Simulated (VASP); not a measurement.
Crystal: AgCl.

```xyz
2
Lattice="3.4308 0.0000 0.0000 0.0000 3.4308 0.0000 0.0000 0.0000 3.4308" Properties=species:S:1:pos:R:3 pbc="T T T"
Ag    0.0000    0.0000    0.0000
Cl    1.7154    1.7154    1.7154
```

```yaml
Program: VASP 6.6.1
Task: relaxation of cell and atoms
Functional: LDA
Potentials_or_basis: VASP PAW LDA potentials, release 64 (Ag, Cl)
Cutoff: 600 eV
k_mesh: 6 × 6 × 6
Occupations: fermi-dirac, width 0.02 eV
Spin: no spin polarisation
```

At the start: pressure -7.5 GPa; volume 20.19 Å³/atom.

**Question.** Where does the relaxation end?

**Answer.** Over 3 steps the energy falls by 69.3 meV/atom and the volume is 17.62 Å³/atom (-12.7 %); space group Pm-3m (No. 221, to 0.1 Å) before and after.

The path:
| step | energy change (eV) | largest force (eV/Å) | pressure (GPa) | volume (Å³) |
| --- | --- | --- | --- | --- |
| 1 | 0.0000 | 0.0000 | -7.47 | 40.38 |
| 2 | -0.1385 | 0.0000 | 0.24 | 35.13 |
| 3 | -0.1386 | 0.0000 | 0.01 | 35.23 |

Final structure:
```
CELL_PARAMETERS angstrom
3.27836 0.00000 0.00000
0.00000 3.27836 0.00000
0.00000 0.00000 3.27836
ATOMIC_POSITIONS crystal
Ag 0.00000 0.00000 0.00000
Cl 0.50000 0.50000 0.50000
```

Caveat: the structure was generated, so it needn't be the stable form of AgCl.

Cost: the LDA cell relaxation behind this (2 atoms in its input) took 23 s of wall time on one MPI rank of AMD EPYC 9755. Command: `mpirun -np 1 vasp_std > vasp.out`. The host was shared with other jobs, which can slow a run.
